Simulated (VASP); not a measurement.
# AlH7 (P6_3/mcm) in VASP: further runs, part 2 of 2

VASP 6.6.1. Earlier steps stand in the parts before.

### Step 3. Single point, PBE

This run uses another cell than the first one, of 12.24 Å³/atom.

Contents of INCAR:

```
SYSTEM = AlH7
PREC     = Accurate       ! precision mode
ENCUT    = 520            ! plane-wave cutoff, eV
EDIFF    = 1E-6           ! SCF threshold, eV
ISMEAR   = 0              ! smearing method
SIGMA    = 0.2            ! smearing width, eV
LREAL    = Auto         
LASPH    = .True.         ! aspherical terms in the spheres
NELM     = 80             ! most SCF steps
ALGO     = Normal         ! electronic algorithm
ISIF     = 2              ! what is computed and relaxed
LWAVE    = .False.        ! write WAVECAR
LCHARG   = .False.        ! write CHGCAR
GGA      = PE             ! functional
NBANDS   = 24             ! bands
```

Contents of KPOINTS:

```
Automatic mesh
0
Gamma
  4 4 3
  0 0 0
```

Contents of POSCAR:

```
AlH7
1.0
    6.8723927188      0.0000000000      0.0000000000
   -3.4361963594      5.9516666793      0.0000000000
    0.0000000000      0.0000000000      4.7877275828
Al H
2 14
Direct
    0.0000000000      0.0000000000      0.0000000000
    0.0000000000      0.0000000000      0.5000000000
    0.3333333333      0.6666666667      0.4220403004
    0.3333333333      0.6666666667      0.5779596996
    0.3333333333      0.6666666667      0.9220403004
    0.3333333333      0.6666666667      0.0779596996
    0.6666666667      0.3333333333      0.9220403004
    0.6666666667      0.3333333333      0.0779596996
    0.6666666667      0.3333333333      0.4220403004
    0.6666666667      0.3333333333      0.5779596996
    0.0000000000      0.8092281968      0.7500000000
    0.8092281968      0.0000000000      0.7500000000
    0.8092281968      0.8092281968      0.2500000000
    0.1907718032      0.1907718032      0.7500000000
    0.0000000000      0.1907718032      0.2500000000
    0.1907718032      0.0000000000      0.2500000000
```

Potentials or basis: VASP PAW PBE potentials, release 64 (Al, H).

Run with:

```bash
cat potpaw_PBE.64/Al/POTCAR potpaw_PBE.64/H/POTCAR > POTCAR
mpirun -np 1 vasp_std > vasp.out
```

Run time: 35 s. Hardware: 1 thread of Intel Xeon 6975P-C (Granite Rapids), shared host; peak memory 0.3 GiB.

The run converged. Its results:

```
Free energy            : -53.2793 eV
Pressure               : 0.0 GPa
Largest force          : 0.019 eV/Å
Band gap on the k mesh : 2.25 eV
```

Forces on the atoms (eV/Å):
```
Al   0.000  0.000  0.000
Al   0.000  0.000  0.000
H    0.000  0.000 -0.017
H    0.000  0.000  0.017
H    0.000  0.000 -0.017
H    0.000  0.000  0.017
H    0.000  0.000 -0.017
H    0.000  0.000  0.017
H    0.000  0.000 -0.017
H    0.000  0.000  0.017
H    0.009 -0.016  0.000
H   -0.019  0.000  0.000
H   -0.009 -0.016  0.000
H    0.009  0.016  0.000
H   -0.009  0.016  0.000
H    0.019  0.000  0.000
```

Stress tensor (GPa, compression positive):
```
 0.16  0.00  0.00
 0.00  0.16  0.00
 0.00  0.00 -0.33
```

Levels at points of the mesh, in eV from the valence-band top:
| k point | band 7 | band 8 | band 9 | band 10 | band 11 | band 12 | band 13 | band 14 |
| --- | --- | --- | --- | --- | --- | --- | --- | --- |
| (0.00, 0.00, 0.00) | -2.45 | -2.32 | -0.06 | -0.06 | 2.29 | 5.50 | 5.80 | 5.80 |
| (0.50, 0.00, 0.00) | -2.40 | -2.36 | -0.05 | 0.00 | 2.25 | 5.54 | 5.80 | 5.89 |

Caveat: the k points lie up to 0.44 Å⁻¹ apart.

### Step 4. Relaxation of cell and atoms, PBE

This run uses another cell than the first one, of 8.26 Å³/atom.

Contents of INCAR:

```
PREC     = Accurate       # precision mode
ENCUT    = 600            # plane-wave cutoff, eV
EDIFF    = 1E-6           # SCF threshold, eV
ISMEAR   = 0              # smearing method
SIGMA    = 0.2            # smearing width, eV
LREAL    = Auto         
LASPH    = True           # aspherical terms in the spheres
NELM     = 100            # most SCF steps
ALGO     = Normal         # electronic algorithm
ISIF     = 3              # what is computed and relaxed
LWAVE    = False          # write WAVECAR
LCHARG   = False          # write CHGCAR
GGA      = PE             # functional
IBRION   = 2              # ionic algorithm
NSW      = 36             # ionic steps
EDIFFG   = -0.08          # ionic threshold
```

Contents of KPOINTS:

```
Automatic mesh
0
Gamma
  4 4 3
```

Contents of POSCAR:

```
AlH7
1.0
    5.5800000000      0.0000000000      0.0000000000
   -2.7900000000      4.8324217500      0.0000000000
    0.0000000000      0.0000000000      4.9000000000
Al H
2 14
Direct
    0.0000000000      0.0000000000      0.0000000000
    0.0000000000      0.0000000000      0.5000000000
    0.3333333300      0.6666666700      0.4240000000
    0.3333333300      0.6666666700      0.5760000000
    0.3333333300      0.6666666700      0.9240000000
    0.3333333300      0.6666666700      0.0760000000
    0.6666666700      0.3333333300      0.9240000000
    0.6666666700      0.3333333300      0.0760000000
    0.6666666700      0.3333333300      0.4240000000
    0.6666666700      0.3333333300      0.5760000000
    0.0000000000      0.7830000000      0.7500000000
    0.7830000000      0.0000000000      0.7500000000
    0.7830000000      0.7830000000      0.2500000000
    0.2170000000      0.2170000000      0.7500000000
    0.0000000000      0.2170000000      0.2500000000
    0.2170000000      0.0000000000      0.2500000000
```

Run with:

```bash
cat potpaw_PBE.64/Al/POTCAR potpaw_PBE.64/H/POTCAR > POTCAR
mpirun -np 1 vasp_std > vasp.out
```

It took 3.6 min on 1 thread of Intel Xeon 6975P-C (Granite Rapids), shared host; peak memory 0.29 GiB.

Results (log left out):

```yaml
Free_energy: -53.1893 eV
Relaxed_volume: 11.38 Å³/atom
Relaxed_cell: a = 6.625 Å, b = 6.625 Å, c = 4.789 Å, α = 90.00°, β = 90.00°, γ = 120.00°
Space_group_after_relaxing_to_0.1_Å: P6_3/mcm (No. 193)
Energy_gained_by_relaxing: 43.3 meV/atom
Ionic_steps: 16
Pressure_after_relaxing: 0.0 GPa
Largest_force_after_relaxing: 0.023 eV/Å
Band_gap_on_the_k_mesh: 2.24 eV
```

Forces in eV/Å, atoms in the order of the input:
```
Al   0.000  0.000  0.000
Al   0.000  0.000  0.000
H    0.000  0.000 -0.018
H    0.000  0.000  0.018
H    0.000  0.000 -0.018
H    0.000  0.000  0.018
H    0.000  0.000 -0.018
H    0.000  0.000  0.018
H    0.000  0.000 -0.018
H    0.000  0.000  0.018
H    0.012 -0.020  0.000
H   -0.023  0.000  0.000
H   -0.012 -0.020  0.000
H    0.012  0.020  0.000
H   -0.012  0.020  0.000
H    0.023  0.000  0.000
```

Stress tensor (GPa, compression positive):
```
 0.12  0.00  0.00
 0.00  0.12  0.00
 0.00  0.00 -0.32
```

Step by step:
```
step  energy change (eV)  largest force (eV/Å)  pressure (GPa)  volume (Å³)
   1              0.0000                0.7593            3.56       132.13
   2             -0.2688                0.2311            1.63       135.65
   3             -0.3530                0.3116           -0.05       139.17
   4             -0.3287                1.2106            2.04       140.27
   5             -0.3778                0.2766            0.80       139.65
   6             -0.4338                0.2282            1.17       141.20
   7             -0.4828                0.1575            2.15       144.59
   8             -0.5369                0.0739            2.00       148.95
   9             -0.6289                0.4868            1.77       162.49
  10             -0.6376                0.7387            1.71       169.07
  11             -0.6573                0.5439            1.38       171.20
  12             -0.6844                0.1334            0.46       177.69
  13             -0.6847                0.1347            0.37       178.40
  14             -0.6859                0.1234            0.33       178.76
  15             -0.6890                0.0898            0.21       179.85
  16             -0.6921                0.0234           -0.03       182.04
```

Final structure:
```yaml
crystal:
  lattice:
    - [6.62514, 0.00000, 0.00000]
    - [-3.31257, 5.73754, 0.00000]
    - [0.00000, 0.00000, 4.78898]
  atoms:
    - { symbol: Al, position: [0.00000, 0.00000, 0.00000] }
    - { symbol: Al, position: [0.00000, 0.00000, 0.50000] }
    - { symbol: H, position: [0.33333, 0.66667, 0.42204] }
    - { symbol: H, position: [0.33333, 0.66667, 0.57796] }
    - { symbol: H, position: [0.33333, 0.66667, 0.92204] }
    - { symbol: H, position: [0.33333, 0.66667, 0.07796] }
    - { symbol: H, position: [0.66667, 0.33333, 0.92204] }
    - { symbol: H, position: [0.66667, 0.33333, 0.07796] }
    - { symbol: H, position: [0.66667, 0.33333, 0.42204] }
    - { symbol: H, position: [0.66667, 0.33333, 0.57796] }
    - { symbol: H, position: [0.00000, 0.80234, 0.75000] }
    - { symbol: H, position: [0.80234, 0.00000, 0.75000] }
    - { symbol: H, position: [0.80234, 0.80234, 0.25000] }
    - { symbol: H, position: [0.19766, 0.19766, 0.75000] }
    - { symbol: H, position: [0.00000, 0.19766, 0.25000] }
    - { symbol: H, position: [0.19766, 0.00000, 0.25000] }
```

Levels at points of the mesh, in eV from the valence-band top:
| k point | band 8 | band 9 | band 10 | band 11 | band 12 | band 13 |
| --- | --- | --- | --- | --- | --- | --- |
| (0.00, 0.00, 0.00) | -2.33 | -0.08 | -0.08 | 2.31 | 5.39 | 5.79 |
| (0.50, 0.00, 0.00) | -2.39 | -0.07 | 0.00 | 2.24 | 5.64 | 5.76 |

Caveat: the k points lie up to 0.44 Å⁻¹ apart in the final cell; the volume moved by over 15 % at a fixed basis, so the end points are rough. A k mesh can miss the band edges.

### Step 5. Summary

| task | cell | k mesh | cutoff (eV) | smearing | gap on the mesh (eV) | pressure (GPa) | relaxed volume (Å³/atom) | largest force (eV/Å) |
| --- | --- | --- | --- | --- | --- | --- | --- | --- |
| relaxation of cell and atoms | relaxed from a = 7.454, b = 7.454, c = 4.781 Å, angles 90.0, 90.0, 120.0°, 16 atoms, atomic positions A | 6 × 6 × 6 | 600 | gaussian 0.02 eV | 2.28 | 0.0 | 14.37 | 0.01 |
| single point | a = 6.872, b = 6.872, c = 4.788 Å, angles 90.0, 90.0, 120.0°, 16 atoms, atomic positions B | 4 × 4 × 3 | 520 | gaussian 0.2 eV | 2.25 | 0.0 | - | 0.02 |
| relaxation of cell and atoms | relaxed from a = 5.580, b = 5.580, c = 4.900 Å, angles 90.0, 90.0, 120.0°, 16 atoms, atomic positions C | 4 × 4 × 3 | 600 | gaussian 0.2 eV | 2.24 | 0.0 | 11.38 | 0.02 |

Alike in all rows: level PBE; potentials or basis VASP PAW PBE potentials, release 64 (Al, H); no spin polarisation.

Caveats: some runs use coarse meshes; the volume moved by over 15 % at a fixed basis, so the end points are rough (at least some runs).

Absolute energies hang on the potentials; compare differences alone.
